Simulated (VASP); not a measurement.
Wanted: the native input for a VASP 6.6.1 run.

- Task: single point
- Functional: PBE
- Potentials or basis: VASP PAW PBE potentials, release 64 (Ti_sv, Al, B)
- Cutoff: 500 eV
- k mesh: 4 × 4 × 4
- Occupations: gaussian, width 0.2 eV
- Spin: no spin polarisation
- Dipole correction: no
- Further INCAR settings: ALGO = Normal; EDIFF = 1e-06; NBANDS = 33

The structure of Ti3AlB3 lies in POSCAR:

```
Ti3AlB3
1.0
    6.1977962179      0.0000000035      0.0000000000
   -3.0988981120      5.3674489704      0.0000000000
    0.0000000000      0.0000000000      4.7137995089
Ti Al B
3 1 3
Direct
    0.3333333333      0.6666666667      0.0000000000
    0.6666666667      0.3333333333      0.0000000000
    0.0000000000      0.0000000000      0.5000000000
    0.0000000000      0.0000000000      0.0000000000
    0.6766394280      0.0000000000      0.0000000000
    0.0000000000      0.6766394280      0.0000000000
    0.3233605720      0.3233605720      0.0000000000
```

The cell was generated, and may not be a known phase.

These files were run (other wordings do the same):

INCAR

```
SYSTEM = Ti3AlB3
  ALGO = Normal
  EDIFF = 1E-6
  ENCUT = 500
  GGA = PE
  GGA_COMPAT = .False.
  ISIF = 2
  ISMEAR = 0
  LASPH = .True.
  LCHARG = .True.
  LELF = .True.
  LREAL = .False.
  LVHAR = .True.
  LWAVE = .False.
  NBANDS = 33
  NELM = 120
  PREC = Accurate
  SIGMA = 0.2
```

KPOINTS

```
k-points
0
Gamma
  4 4 4
  0 0 0
```

Potentials or basis: VASP PAW PBE potentials, release 64 (Ti_sv, Al, B).

Run with:

```sh
$ cat potpaw_PBE.64/Ti_sv/POTCAR potpaw_PBE.64/Al/POTCAR potpaw_PBE.64/B/POTCAR > POTCAR
$ mpirun -np 1 vasp_std > vasp.out
```

It gave:

```json
{"Pressure": "-0.1 GPa", "Largest force": "0.011 eV/Å", "Band gap on the k mesh": "zero (bands 24 and 25 overlap by 0.59 eV)"}
```

Run time: 87 s on 1 thread of Intel Xeon 8481C, with other jobs on the host, peak memory 0.29 GiB.
